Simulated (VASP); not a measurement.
# CoSi (rocksalt type) (Fm-3m) in VASP: single point with r2SCAN

Aim: the single point of CoSi (rocksalt type) with r2SCAN.

All numbers are computed with VASP 6.6.1; they aren't measurements. Logs are shortened: lines on timing, memory, paths and dates and some standing lists are left out, and cuts for length are marked.

## Step 1: The cell of the first run

Symmetry: Fm-3m, No. 225, cubic system. Conventional cell: a = 3.794 Å, b = 3.794 Å, c = 3.794 Å, α = 90.00°, β = 90.00°, γ = 90.00°. Within 2.5 Å of Co (site symmetry m-3m) lie 6 Si at 1.90 Å. Si (site symmetry m-3m) has 6 Co at 1.90 Å within 2.5 Å.

## Step 2: Single point, r2SCAN

Input file POSCAR:

```
CoSi
1.0
    0.0000000000      1.8969273970      1.8969273970
    1.8969273970      0.0000000000      1.8969273970
    1.8969273970      1.8969273970      0.0000000000
Co Si
1 1
Direct
    0.0000000000      0.0000000000      0.0000000000
    0.5000000000      0.5000000000      0.5000000000
```

Input file INCAR.step1:

```
SYSTEM = CoSi
PREC = Accurate
ENCUT = 660
ISMEAR = -1
SIGMA = 0.1
LREAL = .False.
LASPH = .True.
NELM = 120
NBANDS = 14
ISYM = 0
GGA = PE
ALGO = Normal
EDIFF = 1E-5
LWAVE = .True.
LCHARG = .False.
GGA_COMPAT = .False.
```

Input file INCAR.step2:

```
SYSTEM = CoSi
PREC = Accurate
ENCUT = 660
EDIFF = 1E-6
ISMEAR = -1
SIGMA = 0.1
LREAL = .False.
LASPH = .True.
NELM = 120
ALGO = Normal
ISIF = 2
LWAVE = .False.
LCHARG = .True.
METAGGA = R2SCAN
LMIXTAU = .True.
LELF = .True.
LVHAR = .True.
NBANDS = 14
ISYM = 0
ISTART = 1
GGA_COMPAT = .False.
```

Input file KPOINTS:

```
Automatic mesh
0
Gamma
  14 14 14
  0.5 0.5 0.5
```

Potentials or basis: VASP PAW PBE potentials, release 64 (Co, Si).

Launch:

```sh
> cat potpaw_PBE.64/Co/POTCAR potpaw_PBE.64/Si/POTCAR > POTCAR
> cp INCAR.step1 INCAR
> mpirun -np 1 vasp_std > vasp.out
> cp INCAR.step2 INCAR
> mpirun -np 1 vasp_std > vasp.out
```

OUTCAR:

```text
SYSTEM = CoSi
   PREC = Accurate
   ENCUT = 660
   EDIFF = 1E-6
   ISMEAR = -1
   LREAL = .False.
   LASPH = .True.
   NELM = 120
   ISIF = 2
   METAGGA = R2SCAN
   ISYM = 0
   ISTART = 1

 ion  position               nearest neighbor table
   1  0.000  0.000  0.000-   2 1.90   2 1.90   2 1.90   2 1.90   2 1.90   2 1.90
   2  0.500  0.500  0.500-   1 1.90   1 1.90   1 1.90   1 1.90   1 1.90   1 1.90

IMPORTANT INFORMATION: All symmetrisations will be switched off!
NOSYMM: (Re-)initialisation of all symmetry stuff for point group C_1.

----------------------------------------------------------------------------------------

                                     Primitive cell

  volume of cell :      13.6516

  direct lattice vectors                    reciprocal lattice vectors
     0.000000000  1.896927397  1.896927397    -0.263584152  0.263584152  0.263584152
     1.896927397  0.000000000  1.896927397     0.263584152 -0.263584152  0.263584152
     1.896927397  1.896927397  0.000000000     0.263584152  0.263584152 -0.263584152

  length of vectors
     2.682660452  2.682660452  2.682660452     0.456541144  0.456541144  0.456541144

  position of ions in fractional coordinates (direct lattice)
     0.000000000  0.000000000  0.000000000
     0.500000000  0.500000000  0.500000000

  ion indices of the primitive-cell ions
   primitive index   ion index
                 1           1
                 2           2

----------------------------------------------------------------------------------------

 KPOINTS: Automatic mesh

Automatic generation of k-mesh.
 Grid dimensions read from file:
 generate k-points for:   14   14   14

 Generating k-lattice:

  Cartesian coordinates                     Fractional coordinates (reciprocal lattice)
    -0.018827439  0.018827439  0.018827439     0.071428571  0.000000000  0.000000000
     0.018827439 -0.018827439  0.018827439     0.000000000  0.071428571  0.000000000
     0.018827439  0.018827439 -0.018827439     0.000000000  0.000000000  0.071428571

  Length of vectors
     0.032610082  0.032610082  0.032610082

  Shift w.r.t. Gamma in fractional coordinates (k-lattice)
     0.500000000  0.500000000  0.500000000

 Subroutine IBZKPT returns following result:
 ===========================================

 Found   5488 irreducible k-points:

 Following reciprocal coordinates:
            Coordinates               Weight
  0.035714  0.035714  0.035714      2.000000
  0.035714  0.000000  0.000000      2.000000
  0.000000  0.000000 -0.035714      2.000000
  0.000000  0.035714  0.000000      2.000000
  0.107143  0.035714  0.035714      2.000000
  0.035714  0.107143  0.035714      2.000000
[... 16 lines left out ...]
  0.000000  0.142857 -0.035714      2.000000
  0.142857  0.000000 -0.035714      2.000000
 [... further k-points ...]
   k-points           NKPTS =   5488   k-points in BZ     NKDIM =   5488   number of bands    NBANDS=     14
   number of dos      NEDOS =    301   number of ions     NIONS =      2
   total plane-waves  NPLWV =  13824
   dimension x,y,z NGX =    24 NGY =   24 NGZ =   24
   dimension x,y,z NGXF=    48 NGYF=   48 NGZF=   48
   ions per type =               1   1
   NGX,Y,Z   is equivalent  to a cutoff of  14.87, 14.87, 14.87 a.u.
   NGXF,Y,Z  is equivalent  to a cutoff of  29.75, 29.75, 29.75 a.u.
 SYSTEM =  CoSi
   PREC   = accura    normal or accurate (medium, high low for compatibility)
   ISTART =      1    job   : 0-new  1-cont  2-samecut
   ICHARG =      0    charge: 1-file 2-atom 10-const
   ISPIN  =      1    spin polarized calculation?
   LNONCOLLINEAR =      F non collinear calculations
   LSORBIT =      F    spin-orbit coupling
   LASPH  =      T    aspherical Exc in radial PAW
   ENCUT  =  660.0 eV  48.51 Ry    6.96 a.u.   5.62  5.62  5.62*2*pi/ulx,y,z
   NELM   =    120;   NELMIN=  2; NELMDL=  0     # of ELM steps
   EDIFF  = 0.1E-05   stopping-criterion for ELM
   LREAL  =      F    real-space projection
   EDIFFG = 0.1E-04   stopping-criterion for IOM
   NSW    =      0    number of steps for IOM
   IBRION =     -1    ionic relax: 0-MD 1-quasi-New 2-CG
   NFREE  =      0    steps in history (QN), initial steepest desc. (CG)
   ISIF   =      2    stress and relaxation
   ISYM   =      0    0-nonsym 1-usesym 2-fastsym
   POTIM  = 0.5000    time-step for ionic-motion
   TEBEG  =    0.0;   TEEND  =   0.0 temperature during run
   PSTRESS=    0.0 pullay stress
   NELECT =      13.0000    total number of electrons
   NUPDOWN=      -1.0000    fix difference up-down
   EMIN   =  10.00;   EMAX   =-10.00  energy-range for DOS
   EFERMI =   0.00;   METHOD = LEGACY
   ISMEAR =    -1;   SIGMA  =   0.10  broadening in eV -4-tet -1-fermi 0-gaus
   EFERMI_NEDOS =   21; number of points for ismear=-14 and -15
   IALGO  =     38    algorithm
   IMIX   =      4    mixing-type and parameters
     AMIX     =   0.40;   BMIX     =  1.00
     AMIX_MAG =   1.60;   BMIX_MAG =  1.00
  volume/ion in A,a.u.               =       6.83        46.06
  Fermi-wavevector in a.u.,A,eV,Ry     =   1.610628  3.043646 35.295179  2.594123
  Thomas-Fermi vector in A             =   2.706148
   LORBIT       =      0    0 simple, 1 ext, 2 COOP (PROOUT), +10 PAW based schemes
   METAGGA = R2SCAN    functional components
   LHFCALC =     F    Hartree Fock is set to
   AEXX    =    0.0000 exact exchange contribution
   IVDW    =     0    specifies the selected vdW correction
   LEPSILON=     F    determine dielectric tensor
   LRPA    =     F    only Hartree local field effects (RPA)
 non-spin polarized calculation
  energy-cutoff  :      660.00
  volume of cell :       13.65
 maximum number of plane-waves:       537
   NGX = 11   NGY = 11   NGZ = 11

 number of electron      12.9999999 magnetization

 Free energy of the ion-electron system (eV)
  ---------------------------------------------------
  ext. energy  EPLUGINS =         0.00000000
  ---------------------------------------------------
  free energy    TOTEN  =       -13.81228461 eV

  energy without entropy =      -13.79221248  energy(sigma->0) =      -13.80224854

 E-fermi :  21.6403     XC(G=0): -16.6161

 val. band max:       21.6155280046   @ k =   0.4643   0.0714   0.5000
 cond. band min:      21.6537424803   @ k =  -0.3214   0.5000  -0.0714
 fundamental gap:      0.0382144757
 Fermi energy:        21.6402959659

 k-point     1 :       0.0357    0.0357    0.0357
  band No.  band energies     occupation
      1       2.4533      2.00000
      2      15.6291      2.00000
      3      15.6878      2.00000
      4      15.6878      2.00000
      5      16.4055      2.00000
      6      16.4055      2.00000
      7      30.2965      0.00000
      8      30.5049      0.00000
      9      30.5049      0.00000
     10      33.7374      0.00000
     11      36.2285      0.00000
     12      36.2285      0.00000
     13      36.5593      0.00000
     14      43.6806      0.00000

 k-point     2 :       0.0357    0.0000    0.0000
  band No.  band energies     occupation
      1       2.4533      2.00000
      2      15.6291      2.00000
      3      15.6878      2.00000
      4      15.6878      2.00000
      5      16.4055      2.00000
      6      16.4055      2.00000
      7      30.2965      0.00000
      8      30.5049      0.00000
      9      30.5049      0.00000
     10      33.7374      0.00000
     11      36.2285      0.00000
     12      36.2285      0.00000
     13      36.5593      0.00000
     14      43.6806      0.00000

 k-point     3 :       0.0000    0.0000   -0.0357
  band No.  band energies     occupation
      1       2.4533      2.00000
      2      15.6291      2.00000
      3      15.6878      2.00000
      4      15.6878      2.00000
      5      16.4055      2.00000
      6      16.4055      2.00000
      7      30.2965      0.00000
      8      30.5049      0.00000
      9      30.5049      0.00000
     10      33.7374      0.00000
     11      36.2285      0.00000
     12      36.2285      0.00000
     13      36.5593      0.00000
     14      43.6806      0.00000

 k-point     4 :       0.0000    0.0357    0.0000
  band No.  band energies     occupation
      1       2.4533      2.00000
      2      15.6291      2.00000
      3      15.6878      2.00000
      4      15.6878      2.00000
      5      16.4055      2.00000
      6      16.4055      2.00000
      7      30.2965      0.00000
      8      30.5049      0.00000
      9      30.5049      0.00000
     10      33.7374      0.00000
     11      36.2285      0.00000
     12      36.2285      0.00000
     13      36.5593      0.00000
     14      43.6806      0.00000

 k-point     5 :       0.1071    0.0357    0.0357
  band No.  band energies     occupation
      1       2.6889      2.00000
      2      15.4234      2.00000
      3      15.7396      2.00000
      4      15.7832      2.00000
      5      16.2866      2.00000
      6      16.4354      2.00000
      7      29.5600      0.00000
      8      30.1743      0.00000
      9      30.9087      0.00000
     10      33.2954      0.00000
     11      36.2469      0.00000
     12      36.3266      0.00000
     13      37.8305      0.00000
     14      41.7683      0.00000

 k-point     6 :       0.0357    0.1071    0.0357
  band No.  band energies     occupation
      1       2.6889      2.00000
      2      15.4234      2.00000
      3      15.7396      2.00000
      4      15.7832      2.00000
      5      16.2866      2.00000
      6      16.4354      2.00000
      7      29.5600      0.00000
      8      30.1743      0.00000
      9      30.9087      0.00000
     10      33.2954      0.00000
     11      36.2469      0.00000
     12      36.3266      0.00000
     13      37.8305      0.00000
     14      41.7683      0.00000

 k-point     7 :       0.0357    0.0357    0.1071
  band No.  band energies     occupation
      1       2.6889      2.00000
      2      15.4234      2.00000
      3      15.7396      2.00000
      4      15.7832      2.00000
      5      16.2866      2.00000
      6      16.4354      2.00000
      7      29.5600      0.00000
      8      30.1743      0.00000
      9      30.9087      0.00000
     10      33.2954      0.00000
     11      36.2469      0.00000
     12      36.3266      0.00000
     13      37.8305      0.00000
     14      41.7683      0.00000
[... 205 lines left out ...]
 k-point    20 :       0.0357    0.0000   -0.1429
  band No.  band energies     occupation
      1       3.2682      2.00000
      2      14.9333      2.00000
      3      15.7030      2.00000
      4      15.7791      2.00000
      5      16.3487      2.00000
      6      16.6117      2.00000
      7      27.7382      0.00000
      8      30.1411      0.00000
      9      31.4200      0.00000
     10      32.9968      0.00000
     11      36.2456      0.00000
     12      36.3123      0.00000
     13      39.6425      0.00000
     14      39.9804      0.00000

 k-point    21 :       0.1786    0.1429    0.1429
  band No.  band energies     occupation
      1       3.2682      2.00000
      2      14.9334      2.00000
      3      15.7030      2.00000
      4      15.7791      2.00000
      5      16.3487      2.00000
      6      16.6117      2.00000
      7      27.7382      0.00000
      8      30.1411      0.00000
      9      31.4200      0.00000
     10      32.9968      0.00000
     11      36.2456      0.00000
     12      36.3123      0.00000
     13      39.6425      0.00000
     14      39.9804      0.00000

 k-point    22 :       0.0357   -0.1429    0.0000
  band No.  band energies     occupation
      1       3.2682      2.00000
      2      14.9333      2.00000
      3      15.7030      2.00000
      4      15.7791      2.00000
      5      16.3487      2.00000
      6      16.6117      2.00000
      7      27.7382      0.00000
      8      30.1411      0.00000
      9      31.4200      0.00000
     10      32.9968      0.00000
     11      36.2456      0.00000
     12      36.3123      0.00000
     13      39.6425      0.00000
     14      39.9804      0.00000

 k-point    23 :       0.0000    0.1429   -0.0357
  band No.  band energies     occupation
      1       3.2682      2.00000
      2      14.9333      2.00000
      3      15.7030      2.00000
      4      15.7791      2.00000
      5      16.3487      2.00000
      6      16.6117      2.00000
      7      27.7382      0.00000
      8      30.1411      0.00000
      9      31.4200      0.00000
     10      32.9968      0.00000
     11      36.2456      0.00000
     12      36.3123      0.00000
     13      39.6425      0.00000
     14      39.9804      0.00000

 k-point    24 :       0.1429    0.0000   -0.0357
  band No.  band energies     occupation
      1       3.2682      2.00000
      2      14.9333      2.00000
      3      15.7030      2.00000
      4      15.7791      2.00000
      5      16.3487      2.00000
      6      16.6117      2.00000
      7      27.7382      0.00000
      8      30.1411      0.00000
      9      31.4200      0.00000
     10      32.9968      0.00000
     11      36.2456      0.00000
     12      36.3123      0.00000
     13      39.6425      0.00000
     14      39.9804      0.00000

 [... further k-points ...]
[... 5 lines left out ...]
  --------------------------------------------------------------------------------------
  -------------------------------------------------------------------------------------
  Total       31.4130302     31.4130301     31.4130303      0.0000090      0.0000090      0.0000089
  in kB     3686.7041862   3686.7041667   3686.7041885      0.0010590      0.0010596      0.0010470
  external PRESSURE =    3686.7041805 kB  Pullay stress =       0.0000000 kB

 VOLUME and BASIS-vectors are now :
 -----------------------------------------------------------------------------
  energy-cutoff  :      660.00
  volume of cell :       13.65
      direct lattice vectors                 reciprocal lattice vectors
     0.000000000  1.896927397  1.896927397    -0.263584152  0.263584152  0.263584152
     1.896927397  0.000000000  1.896927397     0.263584152 -0.263584152  0.263584152
     1.896927397  1.896927397  0.000000000     0.263584152  0.263584152 -0.263584152

 POSITION                                       TOTAL-FORCE (eV/Angst)
 -----------------------------------------------------------------------------------
      0.00000      0.00000      0.00000        -0.000000      0.000000      0.000000
      1.89693      1.89693      1.89693         0.000000     -0.000000     -0.000000
 -----------------------------------------------------------------------------------
    total drift:                               -0.000000      0.000000      0.000000

  FREE ENERGIE OF THE ION-ELECTRON SYSTEM (eV)
  ---------------------------------------------------
  free  energy   TOTEN  =       -13.8122846105 eV

  energy  without entropy=      -13.7922124784  energy(sigma->0) =      -13.80224854
```

It took 23 min on 1 thread of Intel Xeon 6975P-C (Granite Rapids), shared host; peak memory 1.5 GiB.

Results:

* Free energy: -13.8123 eV
* Pressure: 368.7 GPa
* Band gap on the k mesh: zero (an odd number of electrons rules out a gap without spin polarisation)

Levels at points of the mesh, in eV from the Fermi level:
```
           k point  band 2  band 3  band 4  band 5  band 6  band 7  band 8  band 9  band 10  band 11
(0.04, 0.04, 0.04)   -6.01   -5.95   -5.95   -5.23   -5.23    8.66    8.86    8.86    12.10    14.59
```

Caveat: the cell stands under pressure; the PAW data sets were made with another functional, which shifts forces and pressure a little; the run has no spin polarisation.

The gap in the log of VASP goes by the Fermi energy; the results here count the filled bands.